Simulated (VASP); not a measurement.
A run of VASP 6.6.1:

POSCAR

```
Hf
1.0
   -1.7111378071      1.7111378071      1.7111378071
    1.7111378071     -1.7111378071      1.7111378071
    1.7111378071      1.7111378071     -1.7111378071
Hf
1
Direct
    0.0000000000      0.0000000000      0.0000000000
```

The input INCAR.step1:

```
PREC     = Accurate       # precision mode
ENCUT    = 550            # plane-wave cutoff, eV
ISMEAR   = 0              # smearing method
SIGMA    = 0.1            # smearing width, eV
LREAL    = False          # projectors in reciprocal space
LASPH    = True           # aspherical terms in the spheres
NELM     = 120            # most SCF steps
NBANDS   = 11             # bands
GGA      = PE             # functional
ALGO     = Normal         # electronic algorithm
EDIFF    = 1E-5           # SCF threshold, eV
LWAVE    = True           # write WAVECAR
LCHARG   = False          # write CHGCAR
GGA_COMPAT= False
```

INCAR.step2

```
PREC     = Accurate       # precision mode
ENCUT    = 550            # plane-wave cutoff, eV
EDIFF    = 1E-6           # SCF threshold, eV
ISMEAR   = 0              # smearing method
SIGMA    = 0.1            # smearing width, eV
LREAL    = False          # projectors in reciprocal space
LASPH    = True           # aspherical terms in the spheres
NELM     = 120            # most SCF steps
ALGO     = Normal         # electronic algorithm
ISIF     = 2              # what is computed and relaxed
LWAVE    = False          # write WAVECAR
LCHARG   = False          # write CHGCAR
METAGGA  = R2SCAN         # meta-GGA
LMIXTAU  = True         
NBANDS   = 11             # bands
ISTART   = 1            
GGA_COMPAT= False
```

File KPOINTS:

```
Automatic mesh
0
Gamma
  18 18 18
```

Potentials or basis: VASP PAW PBE potentials, release 64 (Hf_pv).

Command:

```bash
$ cat potpaw_PBE.64/Hf_pv/POTCAR > POTCAR
$ cp INCAR.step1 INCAR
$ mpirun -np 1 vasp_std > vasp.out
$ cp INCAR.step2 INCAR
$ mpirun -np 1 vasp_std > vasp.out
```

Hardware: 1 thread of Intel Xeon 8481C (shared host).

Task: Estimate the wall time of this run.

Result: Run time: 110 s on 1 thread of Intel Xeon 8481C, with other jobs on the host, peak memory 0.18 GiB. Counts: k points 195.
